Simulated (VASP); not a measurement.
Wanted: the native input for a VASP 6.6.1 run.

```yaml
Task: relaxation of cell and atoms
Functional: LDA
Potentials_or_basis: VASP PAW LDA potentials, release 64 (Se)
Cutoff: 500 eV
k_mesh: 20 × 20 × 20
Occupations: gaussian, width 0.1 eV
Spin: no spin polarisation
Target_pressure: 30 GPa
Dipole_correction: no
Further_INCAR_settings: ALGO = Normal; EDIFF = 1e-07; IBRION = 2; EDIFFG = -0.004; NSW = 70; ISIF = 3
```

The structure of Se lies in POSCAR:

```
Se
1.0
   -1.5664705418      1.5664705418      1.5664705418
    1.5664705418     -1.5664705418      1.5664705418
    1.5664705418      1.5664705418     -1.5664705418
Se
1
Direct
    0.0000000000      0.0000000000      0.0000000000
```

This isn't the form of Se at room conditions, which is trigonal, of chains.

One way to write it, as run:

INCAR

```
PREC = Accurate
ENCUT = 500
EDIFF = 1E-7
ISMEAR = 0
SIGMA = 0.1
LREAL = False
LASPH = True
NELM = 120
ALGO = Normal
ISIF = 3
LWAVE = False
LCHARG = False
GGA = CA
IBRION = 2
NSW = 70
EDIFFG = -0.004
PSTRESS = 300.0
GGA_COMPAT = False
NELMIN = 4
```

KPOINTS

```
Automatic mesh
0
Gamma
  20 20 20
```

Potentials or basis: VASP PAW LDA potentials, release 64 (Se).

Launch:

```console
$ cat potpaw_LDA.64/Se/POTCAR > POTCAR
$ mpirun -np 1 vasp_std > vasp.out
```

Results of the run:

- Relaxed volume: 15.42 Å³/atom
- Relaxed cell: a = 2.716 Å, b = 2.716 Å, c = 2.716 Å, α = 109.47°, β = 109.47°, γ = 109.47°
- Space group after relaxing (to 0.1 Å): Im-3m (No. 229)
- Energy change on relaxing (the run minimises the enthalpy): -7.5 meV/atom
- Ionic steps: 3
- Pressure after relaxing: 30.0 GPa
- Band gap on the k mesh: zero (bands 3 and 4 overlap by 10.08 eV)

Caveat: the cell is relaxed towards a set pressure, so the run minimises the enthalpy, not the energy.

Wall time 33 s on 1 thread of Intel Xeon 8481C, on a shared host, peak memory 0.14 GiB.
